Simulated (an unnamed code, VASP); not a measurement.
# One calculation of Ta2N, two programs

```xyz
9
Lattice="5.2966 0.0000 0.0000 -2.6483 4.5870 0.0000 0.0000 0.0000 4.9392" Properties=species:S:1:pos:R:3 pbc="T T T"
Ta    1.7647    3.0566    3.7223
Ta   -0.8836    1.5304    3.7223
Ta    1.7671    0.0000    3.7223
Ta    0.8836    1.5304    1.2169
Ta   -1.7647    3.0566    1.2169
Ta    3.5294    0.0000    1.2169
N     2.6483    1.5290    2.4696
N     0.0000    3.0580    2.4696
N     0.0000    0.0000    0.0000
```

Alike in both runs: task single point; functional r2SCAN; dispersion rVV10; k mesh 6 × 6 × 4; occupations gaussian, width 0.1 eV; no spin polarisation.

|  | VASP | unnamed code |
| --- | --- | --- |
| version | VASP 6.6.1 | unnamed code |
| potentials or method | VASP PAW PBE potentials, release 64 (Ta_pv, N) | scalar-relativistic, plane waves, PAW |
| plane-wave cutoff (eV) | 660 | 500 |
| valence electrons in the cell | 81 | 93 |

```tsv
	VASP	unnamed code	unnamed code less VASP
gap on the k mesh at the Fermi level (eV)	none	none	-
pressure (GPa)	-1.4	-3.2	-1.79
traceless stress, the component that is largest in VASP (GPa)	-0.39	-0.33	+0.059
rms of the force components (eV/Å)	0.015	0.015	+0.0003
```

VASP's potentials were made for PBE, not for r2SCAN. Atom by atom the forces differ by 0.012 eV/Å (rms over components). A gap of «none» marks a metal or a gap that the smearing closes. VASP's potentials hold 81 valence electrons a cell and the unnamed code's 93, so a difference there can come from the potentials and not from the codes.

Neither program's run includes spin-orbit coupling.

Time and hardware:

- unnamed code: 7 s of wall time on 4 threads of an Intel Xeon Platinum 8488C (Sapphire Rapids), started by `dft run input.yaml --threads 4 --pin off --max-ram 10240MiB --backend cpu --events-out ev --progress --plain --runs-dir out`.

Each time is that of a single run on a shared host, so it is rough. A time includes anything else that the run computed. The unnamed code was a development build.
